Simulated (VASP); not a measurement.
# NbP (I4_1md) in VASP: notebook

The runs below take NbP through single point, with LDA, PBEsol.

Program: VASP 6.6.1. These are calculated values, not measurements. Logs are shortened: lines on timing, memory, paths and dates and some standing lists are left out, and cuts for length are marked.

## 1. The cell of the first run

The structure is tetragonal, space group I4_1md (No. 109). The conventional cell has a = 3.372 Å, b = 3.372 Å, c = 11.556 Å, α = 90.00°, β = 90.00°, γ = 90.00°. Nb (site symmetry 2mm) has 6 P at 2.56 to 2.57 Å and 8 Nb at 3.35 to 3.37 Å within 3.4 Å. Within 3.4 Å of P (site symmetry 2mm) lie 6 Nb at 2.56 to 2.57 Å and 8 P at 3.35 to 3.37 Å.

## 2. Single point, LDA (volume scaled by 1.02)

INCAR reads:

```
ALGO = Normal
EDIFF = 1E-7
ENCUT = 520
ISIF = 2
ISMEAR = -1
LASPH = True
LCHARG = False
LREAL = False
LWAVE = False
NBANDS = 26
NELM = 60
PREC = Accurate
SIGMA = 0.05
```

KPOINTS reads:

```
k-points
0
Gamma
  11 11 11
```

POSCAR reads:

```
NbP
1.0
   -1.6860157846      1.6860157846      5.7781232452
    1.6860157846     -1.6860157846      5.7781232452
    1.6860157846      1.6860157846     -5.7781232452
Nb P
2 2
Direct
    0.2498808000      0.7498808000      0.5000000000
    0.4998808000      0.4998808000      0.0000000000
    0.8327477700      0.3327477700      0.5000000000
    0.0827477700      0.0827477700      0.0000000000
```

Potentials or basis: VASP PAW LDA potentials, release 64 (Nb_sv, P).

Started as:

```sh
$ cat potpaw_LDA.64/Nb_sv/POTCAR potpaw_LDA.64/P/POTCAR > POTCAR
$ mpirun -np 1 vasp_std > vasp.out
```

OUTCAR:

```text
EDIFF = 1E-7
   ENCUT = 520
   ISIF = 2
   ISMEAR = -1
   LASPH = True
   LREAL = False
   NELM = 60
   PREC = Accurate

 ion  position               nearest neighbor table
   1  0.250  0.750  0.500-   4 2.56   4 2.56   3 2.57   3 2.57   3 2.57   3 2.57
   2  0.500  0.500  0.000-   3 2.56   3 2.56   4 2.57   4 2.57   4 2.57   4 2.57
   3  0.833  0.333  0.500-   2 2.56   2 2.56   1 2.57   1 2.57   1 2.57   1 2.57
   4  0.083  0.083  0.000-   1 2.56   1 2.56   2 2.57   2 2.57   2 2.57   2 2.57

  LATTYP: Found a body centered tetragonal cell.
 ALAT       =     3.3720315692
 C/A-ratio  =     3.4270872776

  Lattice vectors:

 A1 = (  -1.6860157846,   1.6860157846,   5.7781232452)
 A2 = (   1.6860157846,  -1.6860157846,   5.7781232452)
 A3 = (   1.6860157846,   1.6860157846,  -5.7781232452)

Analysis of symmetry for initial positions (statically):
=====================================================================
 Subroutine PRICEL returns:
 Original cell was already a primitive cell.

 Routine SETGRP: Setting up the symmetry group for a
 body centered tetragonal supercell.

 Subroutine GETGRP returns: Found  8 space group operations
 (whereof  4 operations were pure point group operations)
 out of a pool of 16 trial point group operations.

The static configuration has the point symmetry C_2v.
 The point group associated with its full space group is C_4v.

Analysis of symmetry for dynamics (positions and initial velocities):
=====================================================================
 Subroutine PRICEL returns:
 Original cell was already a primitive cell.

 Routine SETGRP: Setting up the symmetry group for a
 body centered tetragonal supercell.

 Subroutine GETGRP returns: Found  8 space group operations
 (whereof  4 operations were pure point group operations)
 out of a pool of 16 trial point group operations.

The dynamic configuration has the point symmetry C_2v.
 The point group associated with its full space group is C_4v.

 Subroutine INISYM returns: Found  8 space group operations
 (whereof  4 operations are pure point group operations),
 and found     1 'primitive' translations

----------------------------------------------------------------------------------------

                                     Primitive cell

  volume of cell :      65.7007

  direct lattice vectors                    reciprocal lattice vectors
    -1.686015785  1.686015785  5.778123245     0.000000000  0.296557129  0.086533288
     1.686015785 -1.686015785  5.778123245     0.296557129  0.000000000  0.086533288
     1.686015785  1.686015785 -5.778123245     0.296557129  0.296557129  0.000000000

  length of vectors
     6.250760489  6.250760489  6.250760489     0.308924166  0.308924166  0.419395113

  position of ions in fractional coordinates (direct lattice)
     0.249880800  0.749880800  0.500000000
     0.499880800  0.499880800  0.000000000
     0.832747770  0.332747770  0.500000000
     0.082747770  0.082747770  0.000000000

  ion indices of the primitive-cell ions
   primitive index   ion index
                 1           1
                 2           2
                 3           3
                 4           4

----------------------------------------------------------------------------------------

 KPOINTS: k-points

Automatic generation of k-mesh.
 Grid dimensions read from file:
 generate k-points for:   11   11   11

 Generating k-lattice:

  Cartesian coordinates                     Fractional coordinates (reciprocal lattice)
     0.000000000  0.026959739  0.007866663     0.090909091  0.000000000 -0.000000000
     0.026959739  0.000000000  0.007866663     0.000000000  0.090909091 -0.000000000
     0.026959739  0.026959739  0.000000000     0.000000000  0.000000000  0.090909091

  Length of vectors
     0.028084015  0.028084015  0.038126828

  Shift w.r.t. Gamma in fractional coordinates (k-lattice)
     0.000000000  0.000000000  0.000000000

 Subroutine IBZKPT returns following result:
 ===========================================

 Found    126 irreducible k-points:

 Following reciprocal coordinates:
            Coordinates               Weight
  0.000000  0.000000  0.000000      1.000000
  0.090909  0.000000 -0.000000      8.000000
  0.181818 -0.000000  0.000000      8.000000
  0.272727 -0.000000  0.000000      8.000000
  0.363636 -0.000000  0.000000      8.000000
  0.454545  0.000000  0.000000      8.000000
[... 16 lines left out ...]
 -0.272727  0.181818 -0.000000     16.000000
 -0.181818  0.181818  0.000000      4.000000
 [... further k-points ...]
   k-points           NKPTS =    126   k-points in BZ     NKDIM =    126   number of bands    NBANDS=     26
   number of dos      NEDOS =    301   number of ions     NIONS =      4
   total plane-waves  NPLWV = 110592
   dimension x,y,z NGX =    48 NGY =   48 NGZ =   48
   dimension x,y,z NGXF=    96 NGYF=   96 NGZF=   96
   ions per type =               2   2
   NGX,Y,Z   is equivalent  to a cutoff of  12.77, 12.77, 12.77 a.u.
   NGXF,Y,Z  is equivalent  to a cutoff of  25.53, 25.53, 25.53 a.u.
 SYSTEM =  unknown system
   PREC   = accura    normal or accurate (medium, high low for compatibility)
   ISTART =      0    job   : 0-new  1-cont  2-samecut
   ICHARG =      2    charge: 1-file 2-atom 10-const
   ISPIN  =      1    spin polarized calculation?
   LNONCOLLINEAR =      F non collinear calculations
   LSORBIT =      F    spin-orbit coupling
   LASPH  =      T    aspherical Exc in radial PAW
   ENCUT  =  520.0 eV  38.22 Ry    6.18 a.u.  11.62 11.62 11.62*2*pi/ulx,y,z
   NELM   =     60;   NELMIN=  2; NELMDL= -5     # of ELM steps
   EDIFF  = 0.1E-06   stopping-criterion for ELM
   LREAL  =      F    real-space projection
   EDIFFG = 0.1E-05   stopping-criterion for IOM
   NSW    =      0    number of steps for IOM
   IBRION =     -1    ionic relax: 0-MD 1-quasi-New 2-CG
   NFREE  =      0    steps in history (QN), initial steepest desc. (CG)
   ISIF   =      2    stress and relaxation
   ISYM   =      2    0-nonsym 1-usesym 2-fastsym
   POTIM  = 0.5000    time-step for ionic-motion
   TEBEG  =    0.0;   TEEND  =   0.0 temperature during run
   PSTRESS=    0.0 pullay stress
   NELECT =      36.0000    total number of electrons
   NUPDOWN=      -1.0000    fix difference up-down
   EMIN   =  10.00;   EMAX   =-10.00  energy-range for DOS
   EFERMI =   0.00;   METHOD = LEGACY
   ISMEAR =    -1;   SIGMA  =   0.05  broadening in eV -4-tet -1-fermi 0-gaus
   EFERMI_NEDOS =   21; number of points for ismear=-14 and -15
   IALGO  =     38    algorithm
   IMIX   =      4    mixing-type and parameters
     AMIX     =   0.40;   BMIX     =  1.00
     AMIX_MAG =   1.60;   BMIX_MAG =  1.00
  volume/ion in A,a.u.               =      16.43       110.84
  Fermi-wavevector in a.u.,A,eV,Ry     =   1.339632  2.531538 24.417219  1.794615
  Thomas-Fermi vector in A             =   2.468009
   LORBIT       =      0    0 simple, 1 ext, 2 COOP (PROOUT), +10 PAW based schemes
   GGA     = CA    functional components
   LHFCALC =     F    Hartree Fock is set to
   AEXX    =    0.0000 exact exchange contribution
   IVDW    =     0    specifies the selected vdW correction
   LEPSILON=     F    determine dielectric tensor
   LRPA    =     F    only Hartree local field effects (RPA)
 non-spin polarized calculation
  energy-cutoff  :      520.00
  volume of cell :       65.70
 maximum number of plane-waves:      1791
   NGX = 23   NGY = 23   NGZ = 23

 number of electron      35.9999999 magnetization

 Free energy of the ion-electron system (eV)
  ---------------------------------------------------
  ext. energy  EPLUGINS =         0.00000000
  ---------------------------------------------------
  free energy    TOTEN  =       -38.84974079 eV

  energy without entropy =      -38.84392709  energy(sigma->0) =      -38.84683394

 E-fermi :  10.1449     XC(G=0): -12.0572

 val. band max:       10.1359585538   @ k =  -0.1818  -0.4545   0.1818
 cond. band min:      10.1678822438   @ k =  -0.0909  -0.4545   0.0909
 fundamental gap:      0.0319236900
 Fermi energy:        10.1448757356

 k-point     1 :       0.0000    0.0000    0.0000
  band No.  band energies     occupation
      1     -44.5208      2.00000
      2     -44.4863      2.00000
      3     -20.9276      2.00000
      4     -20.7503      2.00000
      5     -20.7503      2.00000
      6     -20.6068      2.00000
[... 18 lines left out ...]
     25      14.1168      0.00000
     26      14.1169      0.00000

 k-point     2 :       0.0909    0.0000   -0.0000
  band No.  band energies     occupation
      1     -44.5190      2.00000
      2     -44.4855      2.00000
      3     -20.9207      2.00000
      4     -20.7707      2.00000
      5     -20.7487      2.00000
      6     -20.6275      2.00000
[... 18 lines left out ...]
     25      14.1352      0.00000
     26      14.4916      0.00000

 k-point     3 :       0.1818   -0.0000    0.0000
  band No.  band energies     occupation
      1     -44.5140      2.00000
      2     -44.4837      2.00000
      3     -20.9053      2.00000
      4     -20.8212      2.00000
      5     -20.7443      2.00000
      6     -20.6784      2.00000
[... 18 lines left out ...]
     25      14.5134      0.00000
     26      15.2868      0.00000

 k-point     4 :       0.2727   -0.0000    0.0000
  band No.  band energies     occupation
      1     -44.5073      2.00000
      2     -44.4815      2.00000
      3     -20.9224      2.00000
      4     -20.8494      2.00000
      5     -20.7388      2.00000
      6     -20.7384      2.00000
[... 18 lines left out ...]
     25      14.7201      0.00000
     26      16.0019      0.00000
[... 496 lines left out ...]
      1     -44.4959      2.00000
      2     -44.4754      2.00000
      3     -20.9675      2.00000
      4     -20.8420      2.00000
      5     -20.7993      2.00000
      6     -20.7695      2.00000
[... 18 lines left out ...]
     25      14.6105      0.00000
     26      16.1947      0.00000

 k-point    23 :      -0.2727    0.1818   -0.0000
  band No.  band energies     occupation
      1     -44.5024      2.00000
      2     -44.4772      2.00000
      3     -20.9113      2.00000
      4     -20.8504      2.00000
      5     -20.7996      2.00000
      6     -20.7329      2.00000
[... 18 lines left out ...]
     25      14.6567      0.00000
     26      15.7726      0.00000

 k-point    24 :      -0.1818    0.1818    0.0000
  band No.  band energies     occupation
      1     -44.5086      2.00000
      2     -44.4798      2.00000
      3     -20.8948      2.00000
      4     -20.8251      2.00000
      5     -20.8012      2.00000
      6     -20.6778      2.00000
[... 18 lines left out ...]
     25      14.1822      0.00000
     26      15.3832      0.00000

 [... further k-points ...]

------------------------ aborting loop because EDIFF is reached ----------------------------------------

  FORCE on cell =-STRESS in cart. coord.  units (eV):
  Direction    XX          YY          ZZ          XY          YZ          ZX
  --------------------------------------------------------------------------------------
  -------------------------------------------------------------------------------------
  Total       -5.3100622     -5.3100622     -5.0129391      0.0000000      0.0000000      0.0000000
  in kB     -129.4911617   -129.4911617   -122.2455186      0.0000000      0.0000000      0.0000000
  external PRESSURE =    -127.0759473 kB  Pullay stress =       0.0000000 kB

 VOLUME and BASIS-vectors are now :
 -----------------------------------------------------------------------------
  energy-cutoff  :      520.00
  volume of cell :       65.70
      direct lattice vectors                 reciprocal lattice vectors
    -1.686015785  1.686015785  5.778123245     0.000000000  0.296557129  0.086533288
     1.686015785 -1.686015785  5.778123245     0.296557129  0.000000000  0.086533288
     1.686015785  1.686015785 -5.778123245     0.296557129  0.296557129  0.000000000

 POSITION                                       TOTAL-FORCE (eV/Angst)
 -----------------------------------------------------------------------------------
      1.68602      0.00000      2.88768        -0.000000      0.000000      0.008572
      0.00000      0.00000      5.77675         0.000000     -0.000000      0.008572
      0.00000      1.68602      3.84532         0.000000      0.000000     -0.008572
      0.00000      0.00000      0.95625        -0.000000     -0.000000     -0.008572
 -----------------------------------------------------------------------------------
    total drift:                               -0.000000     -0.000000     -0.000007

  FREE ENERGIE OF THE ION-ELECTRON SYSTEM (eV)
  ---------------------------------------------------
  free  energy   TOTEN  =       -38.8497407888 eV

  energy  without entropy=      -38.8439270869  energy(sigma->0) =      -38.84683394
```

It took 13 min on 1 thread of AMD EPYC 7R43 (Zen 3), shared host; peak memory 0.34 GiB.

What came out:

```
Free energy            : -38.8497 eV
Pressure               : -12.7 GPa
Largest force          : 0.009 eV/Å
Band gap on the k mesh : zero (filled and empty bands overlap)
```

Forces on the atoms (eV/Å):
```
Nb   0.000  0.000  0.009
Nb   0.000  0.000  0.009
P    0.000  0.000 -0.009
P    0.000  0.000 -0.009
```

Caveat: the cell differs from its parent crystal (volume scaled by 1.02).

## 3. Single point, PBEsol

This run uses another cell than the first one, of 16.75 Å³/atom, 1.020 times its volume.

INCAR reads:

```
SYSTEM = NbP
  PREC = Accurate
  ENCUT = 520
  EDIFF = 1E-7
  ISMEAR = -1
  SIGMA = 0.05
  LREAL = .FALSE.
  LASPH = .TRUE.
  NELM = 80
  ALGO = Normal
  ISIF = 2
  LWAVE = .FALSE.
  LCHARG = .TRUE.
  GGA = PS
  LELF = .TRUE.
  LVHAR = .TRUE.
  NBANDS = 26
```

KPOINTS reads:

```
regular mesh
0
G
  11 11 11
  0 0 0
```

POSCAR reads:

```
NbP
1.0
   -1.6969642459      1.6969642459      5.8156445774
    1.6969642459     -1.6969642459      5.8156445774
    1.6969642459      1.6969642459     -5.8156445774
Nb P
2 2
Direct
    0.2498808000      0.7498808000      0.5000000000
    0.4998808000      0.4998808000      0.0000000000
    0.8327477700      0.3327477700      0.5000000000
    0.0827477700      0.0827477700      0.0000000000
```

Potentials or basis: VASP PAW PBE potentials, release 64 (Nb_sv, P).

Started as:

```sh
$ cat potpaw_PBE.64/Nb_sv/POTCAR potpaw_PBE.64/P/POTCAR > POTCAR
$ mpirun -np 1 vasp_std > vasp.out
```

Wall time 8.4 min (1 thread of Intel Xeon Platinum 8259CL at 2.50GHz (Skylake/Cascade Lake), shared host); peak memory 0.43 GiB.

The run converged. Its results:

```
Free energy            : -37.6338 eV
Pressure               : -12.9 GPa
Largest force          : 0.004 eV/Å
Band gap on the k mesh : zero (filled and empty bands overlap)
```

Forces in eV/Å, atoms in the order of the input:
```
Nb   0.000  0.000  0.004
Nb   0.000  0.000  0.004
P    0.000  0.000 -0.004
P    0.000  0.000 -0.004
```

Stress tensor (GPa, compression positive):
```
-13.18   0.00   0.00
  0.00 -13.18   0.00
  0.00   0.00 -12.37
```

Levels at points of the mesh, in eV from the Fermi level:
```
           k point  band 15  band 16  band 17  band 18  band 19  band 20  band 21  band 22
(0.00, 0.00, 0.00)    -2.04    -1.64    -1.33    -1.33     0.79     1.51     2.51     2.98
```

Caveat: the PAW data sets were made with another functional, which shifts forces and pressure a little.

## 4. Single point, PBEsol

This run uses another cell than the first one, of 17.07 Å³/atom, 1.039 times its volume.

INCAR reads:

```
SYSTEM = NbP
ALGO     = Normal         ! electronic algorithm
EDIFF    = 1E-6           ! SCF threshold, eV
ENCUT    = 520            ! plane-wave cutoff, eV
GGA      = PS             ! functional
ISIF     = 2              ! what is computed and relaxed
ISMEAR   = -1             ! smearing method
LASPH    = .True.         ! aspherical terms in the spheres
LCHARG   = .True.         ! write CHGCAR
LELF     = .True.         ! ELF
LREAL    = .False.        ! projectors in reciprocal space
LVHAR    = .True.       
LWAVE    = .False.        ! write WAVECAR
NBANDS   = 26             ! bands
NELM     = 60             ! most SCF steps
PREC     = Accurate       ! precision mode
SIGMA    = 0.05           ! smearing width, eV
```

KPOINTS reads:

```
k-points
0
Gamma
  11 11 11
  0 0 0
```

POSCAR reads:

```
NbP
1.0
   -1.7077732268      1.7077732268      5.8526878982
    1.7077732268     -1.7077732268      5.8526878982
    1.7077732268      1.7077732268     -5.8526878982
Nb P
2 2
Direct
    0.2498808000      0.7498808000      0.5000000000
    0.4998808000      0.4998808000      0.0000000000
    0.8327477700      0.3327477700      0.5000000000
    0.0827477700      0.0827477700      0.0000000000
```

Started as:

```sh
$ cat potpaw_PBE.64/Nb_sv/POTCAR potpaw_PBE.64/P/POTCAR > POTCAR
$ mpirun -np 1 vasp_std > vasp.out
```

It took 7.5 min on 1 thread of Intel Xeon Platinum 8259CL at 2.50GHz (Skylake/Cascade Lake), shared host; peak memory 0.43 GiB.

The run converged. Its results:

- Free energy: -37.5197 eV
- Pressure: -15.6 GPa
- Band gap on the k mesh: zero (filled and empty bands overlap)

Stress tensor (GPa, compression positive):
```
-16.01   0.00   0.00
  0.00 -16.01   0.00
  0.00   0.00 -14.76
```

Levels at points of the mesh, in eV from the Fermi level:
| k point | band 15 | band 16 | band 17 | band 18 | band 19 | band 20 | band 21 | band 22 |
| --- | --- | --- | --- | --- | --- | --- | --- | --- |
| (0.00, 0.00, 0.00) | -1.98 | -1.59 | -1.32 | -1.32 | 0.77 | 1.46 | 2.45 | 2.90 |

Caveat: the PAW data sets were made with another functional, which shifts forces and pressure a little.

(Continued in part 2 of 2.)
